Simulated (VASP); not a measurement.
Here is a VASP 6.6.1 calculation.

INCAR

```
SYSTEM = ZrSi15C15
  PREC = Accurate
  ENCUT = 520
  EDIFF = 1E-6
  ISMEAR = -1
  SIGMA = 0.01
  LREAL = Auto
  LASPH = .True.
  NELM = 120
  ALGO = Normal
  ISIF = 2
  LWAVE = .False.
  LCHARG = .False.
  GGA = PE
  NBANDS = 87
  NELECT = 130.0
  GGA_COMPAT = .False.
```

KPOINTS

```
Automatic mesh
0
Gamma
  1 1 1
  0 0 0
```

File POSCAR:

```
ZrSi15C15
1.0
   -4.3797050000      4.3797050000     -4.3797050000
    4.3797050000      4.3797050000      4.3797050000
    4.3797050000     -4.3797050000     -4.3797050000
Si Zr C
15 1 15
Direct
    0.0033521664     -0.0000666712      0.7314025716
   -0.0195529151      0.2551472074      0.4992184405
    0.0056261780      0.4976556640      0.2551418417
    0.0012345580      0.7285321728      0.0010767849
    0.2449143264     -0.0103772971      0.4893160612
    0.2577915636      0.5081209808      0.0047996383
    0.2567930945      0.7552892261      0.7529360996
    0.4985578937      0.0025209460      0.2540548964
    0.5077698155      0.2511521895      0.0013470085
    0.5266355839      0.5234263495      0.7754523421
    0.5093918426      0.7584239121      0.5057397701
    0.7479203508      0.0045581837      0.0074715078
    0.7545398606      0.2511096067      0.7509437279
    0.7556663063      0.5045952867      0.5035078847
    0.7533607857      0.7490254481      0.2513152142
    0.2273607469      0.2284734931      0.2068779747
    0.0087390589      0.2562461399      0.7598749231
    0.0083408586      0.5106405568      0.5093163809
   -0.0034474925      0.7384448268      0.2473565000
    0.2579794758      0.0053868925      0.7540213325
    0.0898130125      0.1247071435      0.3582944513
    0.2601936660      0.5300689202      0.2595165656
    0.2511406590      0.7544401963     -0.0033300188
    0.5053852942      0.0086229552      0.5069045746
    0.5309491164      0.2541749958      0.2576924702
    0.5006194481      0.4963648237     -0.0019042378
    0.5086438470      0.7507014742      0.7532550708
    0.7336687060     -0.0120040048      0.2494771908
    0.7578178211      0.2516861295     -0.0020938625
    0.7502767880      0.5006525554      0.7496702403
    0.7537517938      0.7511956856      0.5023874896
```

Potentials or basis: VASP PAW PBE potentials, release 64 (Si, Zr_sv, C).

Run with:

```sh
$ cat potpaw_PBE.64/Si/POTCAR potpaw_PBE.64/Zr_sv/POTCAR potpaw_PBE.64/C/POTCAR > POTCAR
$ mpirun -np 1 vasp_gam > vasp.out
```

(1) What does it give for the largest force?

## Answers

(1) 3.919 eV/Å.

Caveat: the k points lie up to 1.01 Å⁻¹ apart; the cell carries a net charge on a neutralising background, which shifts energy and pressure.

The PBE single point behind this (31 atoms in its input) took 86 s of wall time on one MPI rank of AMD EPYC 7R43 (Zen 3). The host was shared with other jobs, which can slow a run.
